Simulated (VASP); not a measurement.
# Nd2Y2Cl (P6mm) in VASP: relaxation of cell and atoms with PBE

Aim: the relaxation of cell and atoms of Nd2Y2Cl with PBE.

Program: VASP 6.6.1. These are calculated values, not measurements. Logs are shortened: lines on timing, memory, paths and dates and some standing lists are left out, and cuts for length are marked.

### Step 1. The cell of the first run

The structure is hexagonal, space group P6mm (No. 183). The conventional cell has a = 5.009 Å, b = 5.009 Å, c = 6.234 Å, α = 90.00°, β = 90.00°, γ = 120.00°. Within 3.1 Å of Nd (site symmetry 3m) lie 1 Y at 2.31 Å and 3 Nd at 2.89 Å and 3 Cl at 2.93 Å. Within 3.1 Å of Y (site symmetry 3m) lie 1 Nd at 2.31 Å and 3 Y at 2.89 Å. Within 4.1 Å of Cl (site symmetry 6mm) lie 6 Nd at 2.93 Å and 6 Y at 4.02 Å.

The cell was generated, and may not be a known phase.

### Step 2. Relaxation of cell and atoms, PBE

Input file INCAR:

```
PREC     = Accurate       # precision mode
ENCUT    = 500            # plane-wave cutoff, eV
EDIFF    = 1E-7           # SCF threshold, eV
ISMEAR   = 0              # smearing method
SIGMA    = 0.2            # smearing width, eV
LREAL    = False          # projectors in reciprocal space
LASPH    = True           # aspherical terms in the spheres
NELM     = 200            # most SCF steps
ALGO     = Normal         # electronic algorithm
ISIF     = 3              # what is computed and relaxed
LWAVE    = False          # write WAVECAR
LCHARG   = False          # write CHGCAR
GGA      = PE             # functional
IBRION   = 2              # ionic algorithm
NSW      = 36             # ionic steps
EDIFFG   = -0.08          # ionic threshold
GGA_COMPAT= False        
NELMIN   = 4            
LMAXMIX  = 6              # l up to which the mixer works
```

Input file KPOINTS:

```
Automatic mesh
0
Gamma
  4 4 3
```

Input file POSCAR:

```
Nd2Y2Cl
1.0
    5.0090307800      0.0000000000      0.0000000000
   -2.5045153900      4.3379479000      0.0000000000
    0.0000000000      0.0000000000      6.2340334400
Nd Y Cl
2 2 1
Direct
    0.3333333300      0.6666666700      0.2437167600
    0.6666666700      0.3333333300      0.2437167600
    0.3333333300      0.6666666700      0.8725689900
    0.6666666700      0.3333333300      0.8725689900
    0.0000000000      0.0000000000      0.3204962600
```

Potentials or basis: VASP PAW PBE potentials, release 64 (Nd_3, Y_sv, Cl), 4f in core.

Started as:

```sh
$ cat potpaw_PBE.64/Nd_3/POTCAR potpaw_PBE.64/Y_sv/POTCAR potpaw_PBE.64/Cl/POTCAR > POTCAR
$ mpirun -np 1 vasp_std > vasp.out
```

OUTCAR:

```text
PREC = Accurate
   ENCUT = 500
   EDIFF = 1E-7
   ISMEAR = 0
   LREAL = False
   LASPH = True
   NELM = 200
   ISIF = 3
   GGA = PE
   IBRION = 2
   NSW = 36
   EDIFFG = -0.08
   NELMIN = 4

 ion  position               nearest neighbor table
   1  0.333  0.667  0.244-   3 2.31   2 2.89   2 2.89   2 2.89   5 2.93   5 2.93   5 2.93   4 3.70
                             4 3.70   4 3.70   3 3.92
   2  0.667  0.333  0.244-   4 2.31   1 2.89   1 2.89   1 2.89   5 2.93   5 2.93   5 2.93   3 3.70
                             3 3.70   3 3.70   4 3.92
   3  0.333  0.667  0.873-   1 2.31   4 2.89   4 2.89   4 2.89   2 3.70   2 3.70   2 3.70   1 3.92

   4  0.667  0.333  0.873-   2 2.31   3 2.89   3 2.89   3 2.89   1 3.70   1 3.70   1 3.70   2 3.92

   5  0.000  0.000  0.320-   1 2.93   2 2.93   1 2.93   2 2.93   2 2.93   1 2.93

  LATTYP: Found a hexagonal cell.
 ALAT       =     5.0090307800
 C/A-ratio  =     1.2445588206

  Lattice vectors:

 A1 = (   5.0090307800,   0.0000000000,   0.0000000000)
 A2 = (  -2.5045153900,   4.3379479000,   0.0000000000)
 A3 = (   0.0000000000,   0.0000000000,   6.2340334400)

Analysis of symmetry for initial positions (statically):
=====================================================================
 Subroutine PRICEL returns:
 Original cell was already a primitive cell.

 Routine SETGRP: Setting up the symmetry group for a
 hexagonal supercell.

 Subroutine GETGRP returns: Found 12 space group operations
 (whereof 12 operations were pure point group operations)
 out of a pool of 24 trial point group operations.

The static configuration has the point symmetry C_6v.

Analysis of symmetry for dynamics (positions and initial velocities):
=====================================================================
 Subroutine PRICEL returns:
 Original cell was already a primitive cell.

 Routine SETGRP: Setting up the symmetry group for a
 hexagonal supercell.

 Subroutine GETGRP returns: Found 12 space group operations
 (whereof 12 operations were pure point group operations)
 out of a pool of 24 trial point group operations.

The dynamic configuration has the point symmetry C_6v.

 Subroutine INISYM returns: Found 12 space group operations
 (whereof 12 operations are pure point group operations),
 and found     1 'primitive' translations

----------------------------------------------------------------------------------------

                                     Primitive cell

  volume of cell :     135.4588

  direct lattice vectors                    reciprocal lattice vectors
     5.009030780  0.000000000  0.000000000     0.199639420  0.115261873  0.000000000
    -2.504515390  4.337947900  0.000000000     0.000000000  0.230523746  0.000000000
     0.000000000  0.000000000  6.234033440     0.000000000  0.000000000  0.160409791

  length of vectors
     5.009030780  5.009030777  6.234033440     0.230523746  0.230523746  0.160409791

  position of ions in fractional coordinates (direct lattice)
     0.333333330  0.666666670  0.243716760
     0.666666670  0.333333330  0.243716760
     0.333333330  0.666666670  0.872568990
     0.666666670  0.333333330  0.872568990
     0.000000000  0.000000000  0.320496260

  ion indices of the primitive-cell ions
   primitive index   ion index
                 1           1
                 2           2
                 3           3
                 4           4
                 5           5

----------------------------------------------------------------------------------------

 KPOINTS: Automatic mesh

Automatic generation of k-mesh.
 Grid dimensions read from file:
 generate k-points for:    4    4    3

 Generating k-lattice:

  Cartesian coordinates                     Fractional coordinates (reciprocal lattice)
     0.049909855  0.028815468  0.000000000     0.250000000  0.000000000  0.000000000
     0.000000000  0.057630937  0.000000000     0.000000000  0.250000000  0.000000000
     0.000000000  0.000000000  0.053469930     0.000000000  0.000000000  0.333333333

  Length of vectors
     0.057630936  0.057630937  0.053469930

  Shift w.r.t. Gamma in fractional coordinates (k-lattice)
     0.000000000  0.000000000  0.000000000

 Subroutine IBZKPT returns following result:
 ===========================================

 Found      8 irreducible k-points:

 Following reciprocal coordinates:
            Coordinates               Weight
  0.000000  0.000000  0.000000      1.000000
  0.250000  0.000000  0.000000      6.000000
  0.500000  0.000000  0.000000      3.000000
  0.250000  0.250000  0.000000      6.000000
  0.000000  0.000000  0.333333      2.000000
  0.250000  0.000000  0.333333     12.000000
  0.500000  0.000000  0.333333      6.000000
  0.250000  0.250000  0.333333     12.000000
   k-points           NKPTS =      8   k-points in BZ     NKDIM =      8   number of bands    NBANDS=     30
   number of dos      NEDOS =    301   number of ions     NIONS =      5
   total plane-waves  NPLWV =  76800
   dimension x,y,z NGX =    40 NGY =   40 NGZ =   48
   dimension x,y,z NGXF=    80 NGYF=   80 NGZF=   96
   ions per type =               2   2   1
   NGX,Y,Z   is equivalent  to a cutoff of  13.28, 13.28, 12.80 a.u.
   NGXF,Y,Z  is equivalent  to a cutoff of  26.55, 26.55, 25.60 a.u.
 SYSTEM =  unknown system
   PREC   = accura    normal or accurate (medium, high low for compatibility)
   ISTART =      0    job   : 0-new  1-cont  2-samecut
   ICHARG =      2    charge: 1-file 2-atom 10-const
   ISPIN  =      1    spin polarized calculation?
   LNONCOLLINEAR =      F non collinear calculations
   LSORBIT =      F    spin-orbit coupling
   LASPH  =      T    aspherical Exc in radial PAW
   ENCUT  =  500.0 eV  36.75 Ry    6.06 a.u.   9.13  9.13 11.37*2*pi/ulx,y,z
   NELM   =    200;   NELMIN=  4; NELMDL= -5     # of ELM steps
   EDIFF  = 0.1E-06   stopping-criterion for ELM
   LREAL  =      F    real-space projection
   EDIFFG = -.8E-01   stopping-criterion for IOM
   NSW    =     36    number of steps for IOM
   IBRION =      2    ionic relax: 0-MD 1-quasi-New 2-CG
   NFREE  =      1    steps in history (QN), initial steepest desc. (CG)
   ISIF   =      3    stress and relaxation
   ISYM   =      2    0-nonsym 1-usesym 2-fastsym
   POTIM  = 0.5000    time-step for ionic-motion
   TEBEG  =    0.0;   TEEND  =   0.0 temperature during run
   PSTRESS=    0.0 pullay stress
   NELECT =      51.0000    total number of electrons
   NUPDOWN=      -1.0000    fix difference up-down
   EMIN   =  10.00;   EMAX   =-10.00  energy-range for DOS
   EFERMI =   0.00;   METHOD = LEGACY
   ISMEAR =     0;   SIGMA  =   0.20  broadening in eV -4-tet -1-fermi 0-gaus
   EFERMI_NEDOS =   21; number of points for ismear=-14 and -15
   IALGO  =     38    algorithm
   IMIX   =      4    mixing-type and parameters
     AMIX     =   0.40;   BMIX     =  1.00
     AMIX_MAG =   1.60;   BMIX_MAG =  1.00
  volume/ion in A,a.u.               =      27.09       182.82
  Fermi-wavevector in a.u.,A,eV,Ry     =   1.182123  2.233888 19.012968  1.397414
  Thomas-Fermi vector in A             =   2.318383
   LORBIT       =      0    0 simple, 1 ext, 2 COOP (PROOUT), +10 PAW based schemes
   GGA     = PE    functional components
   LHFCALC =     F    Hartree Fock is set to
   AEXX    =    0.0000 exact exchange contribution
   IVDW    =     0    specifies the selected vdW correction
   LEPSILON=     F    determine dielectric tensor
   LRPA    =     F    only Hartree local field effects (RPA)
 conjugate gradient relaxation of ions
 non-spin polarized calculation
 Gauss-broadening in eV      SIGMA  =   0.20
  energy-cutoff  :      500.00
  volume of cell :      135.46
 maximum number of plane-waves:      3454
 NGX is ok and might be reduce to    40
   NGX = 19   NGY = 19   NGZ = 23

--------------------------------------- Ionic step        1  -------------------------------------------

 number of electron      50.9999999 magnetization

 Free energy of the ion-electron system (eV)
  ---------------------------------------------------
  ext. energy  EPLUGINS =         0.00000000
  ---------------------------------------------------
  free energy    TOTEN  =       -17.64334729 eV

  energy without entropy =      -17.54488304  energy(sigma->0) =      -17.59411516

 E-fermi :   4.1702     XC(G=0):  -9.8148

 val. band max:        4.0979349702   @ k =   0.5000   0.0000   0.0000
 cond. band min:       4.1862927120   @ k =   0.5000   0.0000   0.3333
 fundamental gap:      0.0883577418
 Fermi energy:         4.1701573423

 k-point     1 :       0.0000    0.0000    0.0000
  band No.  band energies     occupation
      1     -38.5389      2.00000
      2     -38.1636      2.00000
      3     -34.3352      2.00000
      4     -33.5684      2.00000
      5     -19.9391      2.00000
      6     -19.4741      2.00000
[... 363 lines left out ...]
  FREE ENERGIE OF THE ION-ELECTRON SYSTEM (eV)
  ---------------------------------------------------
  free  energy   TOTEN  =       -21.1773384634 eV

  energy  without entropy=      -21.0169071383  energy(sigma->0) =      -21.09712280

[... ionic steps 4 to 9 ...]

--------------------------------------- Ionic step       10  -------------------------------------------

 number of electron      51.0000002 magnetization

------------------------ aborting loop because EDIFF is reached ----------------------------------------

  FORCE on cell =-STRESS in cart. coord.  units (eV):
  Direction    XX          YY          ZZ          XY          YZ          ZX
  --------------------------------------------------------------------------------------
  -------------------------------------------------------------------------------------
  Total       -0.7576964     -0.7576964      0.6809594      0.0000000     -0.0000000      0.0000000
  in kB       -6.4441667     -6.4441667      5.7915227      0.0000000     -0.0000000      0.0000000
  external PRESSURE =      -2.3656036 kB  Pullay stress =       0.0000000 kB
[... 63 lines left out ...]
  energy  without entropy=      -21.7463020125  energy(sigma->0) =      -21.81927606

--------------------------------------- Ionic step       12  -------------------------------------------

 number of electron      50.9999997 magnetization

 Free energy of the ion-electron system (eV)
  ---------------------------------------------------
  ext. energy  EPLUGINS =         0.00000000
  ---------------------------------------------------
  free energy    TOTEN  =       -21.94383441 eV

  energy without entropy =      -21.78307743  energy(sigma->0) =      -21.86345592

 E-fermi :   2.4840     XC(G=0):  -8.6827

 val. band max:        2.4505511876   @ k =   0.2500   0.2500   0.0000
 cond. band min:       2.5292746255   @ k =   0.2500   0.2500   0.0000
 fundamental gap:      0.0787234379
 Fermi energy:         2.4839782176

 k-point     1 :       0.0000    0.0000    0.0000
  band No.  band energies     occupation
      1     -40.6364      2.00000
      2     -40.5571      2.00000
      3     -35.9197      2.00000
      4     -35.7307      2.00000
      5     -20.8244      2.00000
      6     -20.8244      2.00000
[... 285 lines left out ...]
  FREE ENERGIE OF THE ION-ELECTRON SYSTEM (eV)
  ---------------------------------------------------
  free  energy   TOTEN  =       -21.9438344100 eV

  energy  without entropy=      -21.7830774279  energy(sigma->0) =      -21.86345592

 reached required accuracy - stopping structural energy minimisation
```

Wall time 11 min (1 thread of Intel Xeon 6975P-C (Granite Rapids), shared host); peak memory 0.29 GiB.

Results:

```
Free energy                           : -21.9438 eV
Relaxed volume                        : 36.94 Å³/atom
Relaxed cell                          : a = 5.757 Å, b = 5.757 Å, c = 6.435 Å, α = 90.00°, β = 90.00°, γ = 120.00°
Space group after relaxing (to 0.1 Å) : P6mm (No. 183)
Energy gained by relaxing             : 860.1 meV/atom
Ionic steps                           : 12
Pressure after relaxing               : 0.1 GPa
Largest force after relaxing          : 0.026 eV/Å
Band gap on the k mesh                : zero (an odd number of electrons rules out a gap without spin polarisation)
```

Forces in eV/Å, atoms in the order of the input:
```
Nd   0.000  0.000  0.024
Nd   0.000  0.000  0.024
Y    0.000  0.000 -0.011
Y    0.000  0.000 -0.011
Cl   0.000  0.000 -0.026
```

Stress tensor (GPa, compression positive):
```
0.05 0.00 0.00
0.00 0.05 0.00
0.00 0.00 0.25
```

The path:
```
step  energy change (eV)  largest force (eV/Å)  pressure (GPa)  volume (Å³)
   1              0.0000                6.0150           20.98       135.46
   2             -3.0532                0.1477           -2.44       216.45
   3             -3.5340                0.4860            1.10       177.35
   4             -3.5514                0.3203            0.25       183.19
   5             -3.5511                0.3643            0.48       181.54
   6             -3.8249                0.4553           -0.15       185.71
   7             -4.0788                0.6380           -0.78       195.90
   8             -4.1194                0.5690           -0.75       192.65
   9             -4.1268                0.5869           -0.78       193.47
  10             -4.2207                0.4039           -0.24       188.38
  11             -4.2489                0.1941            0.51       182.96
  12             -4.3005                0.0262            0.12       184.70
```

Final structure:
```xyz
5
Lattice="5.7570 0.0000 0.0000 -2.8785 4.9857 0.0000 0.0000 0.0000 6.4349" Properties=species:S:1:pos:R:3 pbc="T T T"
Nd    0.0000    3.3238    1.9535
Nd    2.8785    1.6619    1.9535
Y     0.0000    3.3238    5.2057
Y     2.8785    1.6619    5.2057
Cl    0.0000    0.0000    2.1101
```

Caveat: the k points lie up to 0.33 Å⁻¹ apart in the final cell, too coarse for converged energies and pressures of a metal; the volume moved by over 15 % at a fixed basis, so the end points are rough; spin-orbit coupling is left out, which moves the levels of the heavy elements; the 4f electrons are frozen in the core, so they carry no moment and show no levels; the run has no spin polarisation. Spin polarisation is off, so any magnetic state and its effect on volume and gap are missing.

The gap in the log of VASP goes by the Fermi energy; the results here count the filled bands.